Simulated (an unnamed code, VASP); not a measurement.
## SrYZnC6N6 in VASP and in the unnamed code

```
CELL_PARAMETERS angstrom
0.00000 5.29700 5.29700
5.29700 0.00000 5.29700
5.29700 5.29700 0.00000
ATOMIC_POSITIONS crystal
Sr 0.75000 0.75000 0.75000
Y 0.50000 0.50000 0.50000
Zn 0.00000 0.00000 0.00000
C 0.81905 0.18095 0.18095
C 0.18095 0.18095 0.81905
C 0.81905 0.18095 0.81905
C 0.18095 0.81905 0.81905
C 0.81905 0.81905 0.18095
C 0.18095 0.81905 0.18095
N 0.70861 0.29139 0.29139
N 0.29139 0.29139 0.70861
N 0.70861 0.29139 0.70861
N 0.29139 0.70861 0.70861
N 0.70861 0.70861 0.29139
N 0.29139 0.70861 0.29139
```

Alike in both runs: task single point; functional PBE; k mesh 4 × 4 × 4; occupations gaussian, width 0.1 eV; no spin polarisation.

|  | VASP | unnamed code |
| --- | --- | --- |
| version | VASP 6.6.1 | unnamed code |
| potentials or method | VASP PAW PBE potentials, release 64 (Sr_sv, Y_sv, Zn, C, N) | scalar-relativistic, plane waves, PAW |
| plane-wave cutoff (eV) | 520 | 420 |
| valence electrons in the cell | 87 | 87 |

```tsv
	VASP	unnamed code	unnamed code less VASP
gap on the k mesh at the Fermi level (eV)	none	none	-
pressure (GPa)	13.8	13.4	-0.39
rms of the force components (eV/Å)	0.791	0.940	+0.1493
```

Atom by atom the forces differ by 0.201 eV/Å (rms over components). A gap of «none» marks a metal or a gap that the smearing closes. The functional is the same, so the differences come from potentials, cutoffs and numerics.

Noted on VASP's run: the standard files for N, O and F lose accuracy on very short bonds.

Cost of the runs:

- unnamed code: 14 s of wall time on 1 thread of an Intel Xeon Platinum 8259CL (Skylake/Cascade Lake), started by `dft run input.yaml --threads 1 --pin off --max-ram 2560MiB --backend cpu --events-out ev --progress --plain --runs-dir out`.

Each time is that of a single run on a shared host, so it is rough. A run may also have computed things that aren't shown. The unnamed code was a development build.
